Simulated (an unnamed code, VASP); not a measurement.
# Al2Cu in VASP and in the unnamed code

The input INCAR:

```
  PREC = Accurate
  ENCUT = 520
  EDIFF = 1E-6
  ISMEAR = 0
  SIGMA = 0.1
  LREAL = F
  LASPH = T
  NELM = 60
  ALGO = Fast
  ISIF = 2
  LWAVE = F
  LCHARG = T
  GGA = PS
  LELF = T
  LVHAR = T
  NBANDS = 46
```

KPOINTS

```
Automatic mesh
0
Gamma
  6 6 8
```

File POSCAR:

```
Al2Cu
1.0
    5.9923500371      0.0000000000      0.0000000000
    0.0000000000      5.9923500371      0.0000000000
    0.0000000000      0.0000000000      4.8287015638
Al Cu
8 4
Direct
    0.1593393174      0.3406606826      0.0000000000
    0.1593393174      0.6593393174      0.5000000000
    0.8406606826      0.3406606826      0.5000000000
    0.8406606826      0.6593393174      0.0000000000
    0.6593393174      0.8406606826      0.5000000000
    0.6593393174      0.1593393174      0.0000000000
    0.3406606826      0.8406606826      0.0000000000
    0.3406606826      0.1593393174      0.5000000000
    0.0000000000      0.0000000000      0.7500000000
    0.0000000000      0.0000000000      0.2500000000
    0.5000000000      0.5000000000      0.2500000000
    0.5000000000      0.5000000000      0.7500000000
```

Input for the unnamed code:

```yaml
crystal:
  lattice:
    - [5.9923500396, 0.0, 0.0]
    - [0.0, 5.9923500396, 0.0]
    - [0.0, 0.0, 4.8287015668]
  atoms:
    - { symbol: Al, position: [0.1593393174, 0.3406606826, 0.0] }
    - { symbol: Al, position: [0.1593393174, 0.6593393174, 0.5] }
    - { symbol: Al, position: [0.8406606826, 0.3406606826, 0.5] }
    - { symbol: Al, position: [0.8406606826, 0.6593393174, 0.0] }
    - { symbol: Al, position: [0.6593393174, 0.8406606826, 0.5] }
    - { symbol: Al, position: [0.6593393174, 0.1593393174, 0.0] }
    - { symbol: Al, position: [0.3406606826, 0.8406606826, 0.0] }
    - { symbol: Al, position: [0.3406606826, 0.1593393174, 0.5] }
    - { symbol: Cu, position: [0.0, 0.0, 0.75] }
    - { symbol: Cu, position: [0.0, 0.0, 0.25] }
    - { symbol: Cu, position: [0.5, 0.5, 0.25] }
    - { symbol: Cu, position: [0.5, 0.5, 0.75] }
basis:
  ecutwfc: 420
kpoints:
  mp_grid: { grid: [6, 6, 8] }
hamiltonian:
  xc: pbesol
scf:
  occupations: { method: gaussian, width: 0.1 }
output:
  forces: true
  stress: true
  eigenvalues: true
```

Alike in both runs: task single point; functional PBEsol; k mesh 6 × 6 × 8; occupations gaussian, width 0.1 eV; no spin polarisation.

|  | VASP | unnamed code |
| --- | --- | --- |
| version | VASP 6.6.1 | unnamed code |
| potentials or method | VASP PAW PBE potentials, release 64 (Al, Cu) | scalar-relativistic, plane waves, PAW |
| plane-wave cutoff (eV) | 520 | 420 |
| valence electrons in the cell | 68 | 100 |

The unnamed code gave:

| Quantity | Value |
| --- | --- |
| gap on the k mesh at the Fermi level (eV) | none |
| pressure (GPa) | 0.0 |
| traceless stress, the component that is largest in VASP (GPa) | -0.28 |
| rms of the force components (eV/Å) | 0.012 |

Problem. Estimate VASP's values.

Solution. gap on the k mesh at the Fermi level (eV): none; pressure (GPa): 0.2; traceless stress, the component that is largest in VASP (GPa): -0.29; rms of the force components (eV/Å): 0.013.

VASP's potentials were made for PBE, not for PBEsol. Atom by atom the forces differ by 0.001 eV/Å (rms over components). A gap of «none» marks a metal or a gap that the smearing closes. With one functional, cell and mesh, what is left measures potentials, basis and numerics. VASP's potentials hold 68 valence electrons a cell and the unnamed code's 100, so a difference there can come from the potentials and not from the codes.

Cost of the runs:

|  | VASP | unnamed code |
| --- | --- | --- |
| wall time | not given | 14 s |
| run on | 1 core | 1 thread |
| processor | Intel Xeon Platinum 8488C (Sapphire Rapids) | AMD EPYC 9R14 (Zen 4) |
| launch command | `mpirun -np 1 vasp_std > vasp.out` | `dft run input.yaml --threads 1 --pin off --max-ram 2560MiB --backend cpu --events-out ev --progress --plain --runs-dir out` |

Each run was timed once on a shared host, so it is rough. A run may also have computed things that aren't shown. The unnamed code was a development build.
